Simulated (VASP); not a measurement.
Set up this calculation in VASP 6.6.1, as the native input.

```yaml
Task: single point
Functional: PBE
Potentials_or_basis: VASP PAW PBE potentials, release 64 (Hf_pv, Cl)
Cutoff: 500 eV
k_mesh: 3 × 3 × 3
Occupations: gaussian, width 0.2 eV
Spin: no spin polarisation
Dipole_correction: no
Further_INCAR_settings: ALGO = Normal; EDIFF = 1e-06; NBANDS = 35
```

The structure of HfCl6 lies in POSCAR:

```
HfCl6
1.0
    5.5229838508      0.0000000000      0.0000000000
   -2.7614919254      4.7830443194      0.0000000000
    0.0000000000      0.0000000000      7.1888398850
Hf Cl
1 6
Direct
    0.0000000000      0.0000000000      0.5000000000
    0.5000000000      0.0000000000      0.0000000000
    0.0000000000      0.5000000000      0.0000000000
    0.5000000000      0.5000000000      0.0000000000
    0.5000000000      0.0000000000      0.5000000000
    0.0000000000      0.5000000000      0.5000000000
    0.5000000000      0.5000000000      0.5000000000
```

The cell was generated, and may not be a known phase.

These files were run (other wordings do the same):

INCAR

```
SYSTEM = HfCl6
PREC = Accurate ; ENCUT = 500
EDIFF = 1E-6 ; ISMEAR = 0
SIGMA = 0.2 ; LREAL = .FALSE.
LASPH = .TRUE. ; NELM = 120
ALGO = Normal ; ISIF = 2
LWAVE = .FALSE. ; LCHARG = .FALSE.
GGA = PE ; NBANDS = 35
GGA_COMPAT = .FALSE.
```

KPOINTS

```
Automatic mesh
0
G
  3 3 3
  0 0 0
```

Potentials or basis: VASP PAW PBE potentials, release 64 (Hf_pv, Cl).

The run is started by

```sh
$ cat potpaw_PBE.64/Hf_pv/POTCAR potpaw_PBE.64/Cl/POTCAR > POTCAR
$ mpirun -np 1 vasp_std > vasp.out
```

It gave:

The pressure is -0.2 GPa and the band gap on the k mesh is zero (bands 26 and 27 overlap by 0.03 eV).

Caveat: the k points lie up to 0.44 Å⁻¹ apart; spin-orbit coupling is left out, which moves the levels of the heavy elements; this functional lacks dispersion, which binds layers or chains, so the pressure and a relaxed spacing across them are unreliable.

It took 52 s on 1 thread of Intel Xeon 8481C, on a shared host, peak memory 0.28 GiB.
